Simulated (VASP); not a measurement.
# Rb2ZrH4 (P-1) in VASP: single point with PBE

Aim: the single point of Rb2ZrH4 with PBE.

All numbers are computed with VASP 6.6.1; they aren't measurements. Logs are shortened: lines on timing, memory, paths and dates and some standing lists are left out, and cuts for length are marked.

## 1. The cell of the first run

The typed cell holds 7 atoms: a = 4.049 Å, b = 6.093 Å, c = 6.511 Å, α = 70.53°, β = 89.47°, γ = 88.61°.

The cell was generated, and may not be a known phase.

## 2. Single point, PBE

INCAR

```
SYSTEM = Rb2ZrH4
PREC = Accurate ; ENCUT = 500
EDIFF = 1E-6 ; ISMEAR = 0
SIGMA = 0.15 ; LREAL = .False.
LASPH = .True. ; NELM = 120
ALGO = Normal ; ISIF = 2
LWAVE = .False. ; LCHARG = .False.
GGA = PE ; NBANDS = 26
GGA_COMPAT = .False.
```

KPOINTS

```
regular mesh
0
Gamma
  3 2 2
  0 0 0
```

POSCAR

```
Rb2ZrH4
1.0
    3.9933562348     -0.5795673408     -0.3328947017
    1.0312913289      6.0039169050      0.1189474288
    0.8547183714      1.9341972288      6.1582993682
Rb Zr H
2 1 4
Direct
    0.0000000000      0.0000000000      0.0000000000
    0.5000000000      0.0000000000      0.5000000000
    0.0000000000      0.5000000000      0.5000000000
    1.0038296294      0.4486777795      0.1719792834
   -0.0038296294      0.5513222205      0.8280207166
    0.5000000000      0.5000000000      0.5000000000
    0.0000000000      0.5000000000      0.0000000000
```

Potentials or basis: VASP PAW PBE potentials, release 64 (Rb_sv, Zr_sv, H).

Launch:

```bash
> cat potpaw_PBE.64/Rb_sv/POTCAR potpaw_PBE.64/Zr_sv/POTCAR potpaw_PBE.64/H/POTCAR > POTCAR
> mpirun -np 1 vasp_std > vasp.out
```

OUTCAR:

```text
SYSTEM = Rb2ZrH4
   PREC = Accurate
   ENCUT = 500
   EDIFF = 1E-6
   ISMEAR = 0
   LREAL = .False.
   LASPH = .True.
   NELM = 120
   ISIF = 2
   GGA = PE

 ion  position               nearest neighbor table
   1  0.000  0.000  0.000-   7 3.05   7 3.05   4 3.17   5 3.17   5 3.28   4 3.28   3 3.64   3 3.64
                             2 3.82   2 3.82   2 3.85   2 3.85
   2  0.500  0.000  0.500-   6 3.05   6 3.05   3 3.62   3 3.62   3 3.70   3 3.70   1 3.82   1 3.82
                             1 3.85   1 3.85
   3  0.000  0.500  0.500-   6 2.02   6 2.02   4 2.26   5 2.26   2 3.62   2 3.62   1 3.64   1 3.64
                             2 3.70   2 3.70
   4  0.004  0.449  0.172-   3 2.26   1 3.17   1 3.28
   5  0.996  0.551  0.828-   3 2.26   1 3.17   1 3.28
   6  0.500  0.500  0.500-   3 2.02   3 2.02   2 3.05   2 3.05
   7  0.000  0.500  0.000-   1 3.05   1 3.05

  LATTYP: Found a triclinic cell.
 ALAT       =    10.9576299628
 B/A-ratio  =     0.3695053112
 C/A-ratio  =     1.1317899211
 COS(alpha) =     0.0022858077
 COS(beta)  =     0.6068474609
 COS(gamma) =     0.7470552366

  Lattice vectors:

 A1 = (   8.1632854271,   2.9105849946,  -6.7051413428)
 A2 = (   3.9933562348,  -0.5795673408,  -0.3328947017)
 A3 = (  -0.6781454139,   2.1355224474, -12.1976513076)

Analysis of symmetry for initial positions (statically):
=====================================================================
 Subroutine PRICEL returns:
 Original cell was already a primitive cell.

 Routine SETGRP: Setting up the symmetry group for a
 triclinic supercell.

 Subroutine GETGRP returns: Found  2 space group operations
 (whereof  2 operations were pure point group operations)
 out of a pool of  2 trial point group operations.

The static configuration has the point symmetry S_2 .

Analysis of symmetry for dynamics (positions and initial velocities):
=====================================================================
 Subroutine PRICEL returns:
 Original cell was already a primitive cell.

 Routine SETGRP: Setting up the symmetry group for a
 triclinic supercell.

 Subroutine GETGRP returns: Found  2 space group operations
 (whereof  2 operations were pure point group operations)
 out of a pool of  2 trial point group operations.

The dynamic configuration has the point symmetry S_2 .

 Subroutine INISYM returns: Found  2 space group operations
 (whereof  2 operations are pure point group operations),
 and found     1 'primitive' translations

----------------------------------------------------------------------------------------

                                     Primitive cell

  volume of cell :     151.3975

  direct lattice vectors                    reciprocal lattice vectors
     3.993356235 -0.579567341 -0.332894702     0.242697925 -0.041277668 -0.020719880
     1.031291329  6.003916905  0.118947429     0.019321758  0.164314607 -0.054289585
     0.854718371  1.934197229  6.158299368     0.012746146 -0.005405050  0.162311055

  length of vectors
     4.048902469  6.093006524  6.511245159     0.247053521  0.174126332  0.162900452

  position of ions in fractional coordinates (direct lattice)
     0.000000000  0.000000000  0.000000000
     0.500000000  1.000000000  0.500000000
     0.000000000  0.500000000  0.500000000
     0.003829629  0.448677780  0.171979283
     0.996170371  0.551322220  0.828020717
     0.500000000  0.500000000  0.500000000
     0.000000000  0.500000000  0.000000000

  ion indices of the primitive-cell ions
   primitive index   ion index
                 1           1
                 2           2
                 3           3
                 4           4
                 5           5
                 6           6
                 7           7

----------------------------------------------------------------------------------------

 KPOINTS: regular mesh

Automatic generation of k-mesh.
 Grid dimensions read from file:
 generate k-points for:    3    2    2

 Generating k-lattice:

  Cartesian coordinates                     Fractional coordinates (reciprocal lattice)
     0.080899308 -0.013759223 -0.006906627     0.333333333  0.000000000  0.000000000
     0.009660879  0.082157303 -0.027144793     0.000000000  0.500000000 -0.000000000
     0.006373073 -0.002702525  0.081155528     0.000000000  0.000000000  0.500000000

  Length of vectors
     0.082351174  0.087063166  0.081450226

  Shift w.r.t. Gamma in fractional coordinates (k-lattice)
     0.000000000  0.000000000  0.000000000

 Subroutine IBZKPT returns following result:
 ===========================================

 Found      8 irreducible k-points:

 Following reciprocal coordinates:
            Coordinates               Weight
  0.000000  0.000000  0.000000      1.000000
  0.333333  0.000000 -0.000000      2.000000
 -0.000000  0.500000 -0.000000      1.000000
  0.333333  0.500000  0.000000      2.000000
 -0.000000  0.000000  0.500000      1.000000
  0.333333  0.000000  0.500000      2.000000
 -0.000000  0.500000  0.500000      1.000000
  0.333333  0.500000  0.500000      2.000000
   k-points           NKPTS =      8   k-points in BZ     NKDIM =      8   number of bands    NBANDS=     26
   number of dos      NEDOS =    301   number of ions     NIONS =      7
   total plane-waves  NPLWV =  69120
   dimension x,y,z NGX =    30 NGY =   48 NGZ =   48
   dimension x,y,z NGXF=    60 NGYF=   96 NGZF=   96
   ions per type =               2   1   4
   NGX,Y,Z   is equivalent  to a cutoff of  12.32, 13.10, 12.26 a.u.
   NGXF,Y,Z  is equivalent  to a cutoff of  24.64, 26.19, 24.51 a.u.
 SYSTEM =  Rb2ZrH4
   PREC   = accura    normal or accurate (medium, high low for compatibility)
   ISTART =      0    job   : 0-new  1-cont  2-samecut
   ICHARG =      2    charge: 1-file 2-atom 10-const
   ISPIN  =      1    spin polarized calculation?
   LNONCOLLINEAR =      F non collinear calculations
   LSORBIT =      F    spin-orbit coupling
   LASPH  =      T    aspherical Exc in radial PAW
   ENCUT  =  500.0 eV  36.75 Ry    6.06 a.u.   7.38 11.11 11.87*2*pi/ulx,y,z
   NELM   =    120;   NELMIN=  2; NELMDL= -5     # of ELM steps
   EDIFF  = 0.1E-05   stopping-criterion for ELM
   LREAL  =      F    real-space projection
   EDIFFG = 0.1E-04   stopping-criterion for IOM
   NSW    =      0    number of steps for IOM
   IBRION =     -1    ionic relax: 0-MD 1-quasi-New 2-CG
   NFREE  =      0    steps in history (QN), initial steepest desc. (CG)
   ISIF   =      2    stress and relaxation
   ISYM   =      2    0-nonsym 1-usesym 2-fastsym
   POTIM  = 0.5000    time-step for ionic-motion
   TEBEG  =    0.0;   TEEND  =   0.0 temperature during run
   PSTRESS=    0.0 pullay stress
   NELECT =      34.0000    total number of electrons
   NUPDOWN=      -1.0000    fix difference up-down
   EMIN   =  10.00;   EMAX   =-10.00  energy-range for DOS
   EFERMI =   0.00;   METHOD = LEGACY
   ISMEAR =     0;   SIGMA  =   0.15  broadening in eV -4-tet -1-fermi 0-gaus
   EFERMI_NEDOS =   21; number of points for ismear=-14 and -15
   IALGO  =     38    algorithm
   IMIX   =      4    mixing-type and parameters
     AMIX     =   0.40;   BMIX     =  1.00
     AMIX_MAG =   1.60;   BMIX_MAG =  1.00
  volume/ion in A,a.u.               =      21.63       145.95
  Fermi-wavevector in a.u.,A,eV,Ry     =   0.995088  1.880444 13.472498  0.990201
  Thomas-Fermi vector in A             =   2.127084
   LORBIT       =      0    0 simple, 1 ext, 2 COOP (PROOUT), +10 PAW based schemes
   GGA     = PE    functional components
   LHFCALC =     F    Hartree Fock is set to
   AEXX    =    0.0000 exact exchange contribution
   IVDW    =     0    specifies the selected vdW correction
   LEPSILON=     F    determine dielectric tensor
   LRPA    =     F    only Hartree local field effects (RPA)
 non-spin polarized calculation
 Gauss-broadening in eV      SIGMA  =   0.15
  energy-cutoff  :      500.00
  volume of cell :      151.40
 maximum number of plane-waves:      3864
 NGX is ok and might be reduce to    30

 number of electron      33.9999997 magnetization

 Free energy of the ion-electron system (eV)
  ---------------------------------------------------
  ext. energy  EPLUGINS =         0.00000000
  ---------------------------------------------------
  free energy    TOTEN  =       -20.80882150 eV

  energy without entropy =      -20.73590228  energy(sigma->0) =      -20.77236189

 E-fermi :   2.2205     XC(G=0):  -7.6911

 val. band max:        2.1925337912   @ k =   0.3333   0.0000   0.5000
 cond. band min:       2.2616623010   @ k =   0.3333   0.5000   0.5000
 fundamental gap:      0.0691285099
 Fermi energy:         2.2205372813

 k-point     1 :       0.0000    0.0000    0.0000
  band No.  band energies     occupation
      1     -47.3927      2.00000
      2     -26.5859      2.00000
      3     -25.9138      2.00000
      4     -25.5450      2.00000
      5     -25.4009      2.00000
      6     -25.2682      2.00000
[... 18 lines left out ...]
     25       6.5237      0.00000
     26       6.8337      0.00000

 k-point     2 :       0.3333    0.0000   -0.0000
  band No.  band energies     occupation
      1     -47.3904      2.00000
      2     -26.5660      2.00000
      3     -25.9015      2.00000
      4     -25.5417      2.00000
      5     -25.3973      2.00000
      6     -25.3258      2.00000
[... 18 lines left out ...]
     25       5.7444      0.00000
     26       5.9700      0.00000

 k-point     3 :      -0.0000    0.5000   -0.0000
  band No.  band energies     occupation
      1     -47.3927      2.00000
      2     -26.5880      2.00000
      3     -25.9270      2.00000
      4     -25.5385      2.00000
      5     -25.3894      2.00000
      6     -25.2681      2.00000
[... 108 lines left out ...]
 k-point     7 :      -0.0000    0.5000    0.5000
  band No.  band energies     occupation
      1     -47.3927      2.00000
      2     -26.5830      2.00000
      3     -25.9309      2.00000
      4     -25.5395      2.00000
      5     -25.3911      2.00000
      6     -25.2681      2.00000
[... 18 lines left out ...]
     25       5.8569      0.00000
     26       6.8108      0.00000

 k-point     8 :       0.3333    0.5000    0.5000
  band No.  band energies     occupation
      1     -47.3904      2.00000
      2     -26.5651      2.00000
      3     -25.9018      2.00000
      4     -25.5405      2.00000
      5     -25.3951      2.00000
      6     -25.3304      2.00000
[... 18 lines left out ...]
     25       5.4952      0.00000
     26       6.6046      0.00000

------------------------ aborting loop because EDIFF is reached ----------------------------------------

  FORCE on cell =-STRESS in cart. coord.  units (eV):
  Direction    XX          YY          ZZ          XY          YZ          ZX
  --------------------------------------------------------------------------------------
  -------------------------------------------------------------------------------------
  Total        0.1824697      0.1799571      0.0538878     -0.1744960      0.1744608     -0.1030601
  in kB        1.9310020      1.9044123      0.5702726     -1.8466194      1.8462467     -1.0906428
  external PRESSURE =       1.4685623 kB  Pullay stress =       0.0000000 kB

 VOLUME and BASIS-vectors are now :
 -----------------------------------------------------------------------------
  energy-cutoff  :      500.00
  volume of cell :      151.40
      direct lattice vectors                 reciprocal lattice vectors
     3.993356235 -0.579567341 -0.332894702     0.242697925 -0.041277668 -0.020719880
     1.031291329  6.003916905  0.118947429     0.019321758  0.164314607 -0.054289585
     0.854718371  1.934197229  6.158299368     0.012746146 -0.005405050  0.162311055

 POSITION                                       TOTAL-FORCE (eV/Angst)
 -----------------------------------------------------------------------------------
      0.00000      0.00000      0.00000        -0.000000     -0.000000     -0.000000
      2.42404      0.67731      2.91270        -0.000000     -0.000000     -0.000000
      0.94300      3.96906      3.13862         0.000000     -0.000000     -0.000000
      0.62500      3.02425      1.11119        -0.004065      0.007154     -0.080885
      5.25436      4.33430      4.83316         0.004065     -0.007154      0.080885
      2.93968      3.67927      2.97218         0.000000      0.000000     -0.000000
      0.51565      3.00196      0.05947        -0.000000     -0.000000     -0.000000
 -----------------------------------------------------------------------------------
    total drift:                                0.000000     -0.000000     -0.000000

  FREE ENERGIE OF THE ION-ELECTRON SYSTEM (eV)
  ---------------------------------------------------
  free  energy   TOTEN  =       -20.8088214975 eV

  energy  without entropy=      -20.7359022794  energy(sigma->0) =      -20.77236189
```

It took 39 s on 1 thread of Intel Xeon 8481C, shared host; peak memory 0.26 GiB.

What came out:

```yaml
Free_energy: -20.8088 eV
Pressure: 0.1 GPa
Largest_force: 0.081 eV/Å
Band_gap_on_the_k_mesh: zero (bands 17 and 18 overlap by 0.54 eV)
```

Forces in eV/Å, atoms in the order of the input:
```
Rb   0.000  0.000  0.000
Rb   0.000  0.000  0.000
Zr   0.000  0.000  0.000
H   -0.004  0.007 -0.081
H    0.004 -0.007  0.081
H    0.000  0.000  0.000
H    0.000  0.000  0.000
```

Caveat: the k points lie up to 0.55 Å⁻¹ apart, too coarse for converged energies and pressures of a metal.

The gap in the log of VASP goes by the Fermi energy; the results here count the filled bands.